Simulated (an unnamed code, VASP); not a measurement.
# One calculation of SrTe, two programs

INCAR

```
SYSTEM = SrTe
ALGO = Normal ; EDIFF = 1E-6
ENCUT = 500 ; GGA = PE
GGA_COMPAT = .False. ; ISIF = 2
ISMEAR = -1 ; LASPH = .True.
LCHARG = .False. ; LREAL = .False.
LWAVE = .False. ; NBANDS = 15
NELM = 120 ; PREC = Accurate
SIGMA = 0.02
```

Contents of KPOINTS:

```
k-points
0
Gamma
  6 6 6
  0 0 0
```

File POSCAR:

```
SrTe
1.0
    0.0000000000      3.5385902116      3.5385902116
    3.5385902116      0.0000000000      3.5385902116
    3.5385902116      3.5385902116      0.0000000000
Sr Te
1 1
Direct
    0.0000000000      0.0000000000      0.0000000000
    0.2500000000      0.2500000000      0.2500000000
```

Input for the unnamed code:

```yaml
crystal:
  lattice:
    - [0.0, 3.5385902116, 3.5385902116]
    - [3.5385902116, 0.0, 3.5385902116]
    - [3.5385902116, 3.5385902116, 0.0]
  atoms:
    - { symbol: Sr, position: [0.0, 0.0, 0.0] }
    - { symbol: Te, position: [0.25, 0.25, 0.25] }
kpoints:
  mp_grid: { grid: [6, 6, 6] }
  band_path:
    path:
      - [0.0, 0.0, 0.0]
      - [-0.5, -0.5, 0.0]
      - [-0.375, -0.375, 0.25]
      - [-0.375, 0.0, 0.375]
      - [0.0, 0.0, 0.5]
      - [-0.5, -0.25, 0.25]
      - [0.0, 0.5, 0.5]
    npoints: 1
hamiltonian:
  xc: pbe
scf:
  occupations: { method: fermi_dirac, width: 0.02 }
  n_extra_bands: 4
output:
  forces: true
  stress: true
  eigenvalues: true
```

Change from the starting cell: hydrostatic strain -5.0%.

Alike in both runs: task single point; functional PBE; k mesh 6 × 6 × 6; occupations fermi-dirac, width 0.02 eV; no spin polarisation.

|  | VASP | unnamed code |
| --- | --- | --- |
| version | VASP 6.6.1 | unnamed code |
| potentials or method | VASP PAW PBE potentials, release 64 (Sr_sv, Te) | plane waves, PAW |
| plane-wave cutoff (eV) | 500 | 420 |
| valence electrons in the cell | 16 | 26 |

VASP gave:

```
gap on the k mesh at the Fermi level (eV) : 3.04
pressure (GPa)                            : 4.9
```

Q: What did the unnamed code give for the same quantities?

A: gap on the k mesh at the Fermi level (eV): 3.05; pressure (GPa): 4.8.

VASP's potentials hold 16 valence electrons a cell and the unnamed code's 26, so a difference there can come from the potentials and not from the codes.

Neither program's run includes spin-orbit coupling.

How long it took:

|  | unnamed code | VASP |
| --- | --- | --- |
| wall time | 1.2 s | not given |
| run on | 4 threads | 1 core |
| processor | Arm Neoverse V1 | Intel Xeon Platinum 8559C (Emerald Rapids) |
| launch command | `dft run input.yaml --threads 4 --pin off --max-ram 4608MiB --backend cpu --events-out ev --progress --plain --runs-dir out` | `mpirun -np 1 vasp_std > vasp.out` |

Each time is that of a single run on a host shared with other jobs, which can slow it. A time includes anything else that the run computed. The unnamed code was a development build. These times show the scale of the cost.
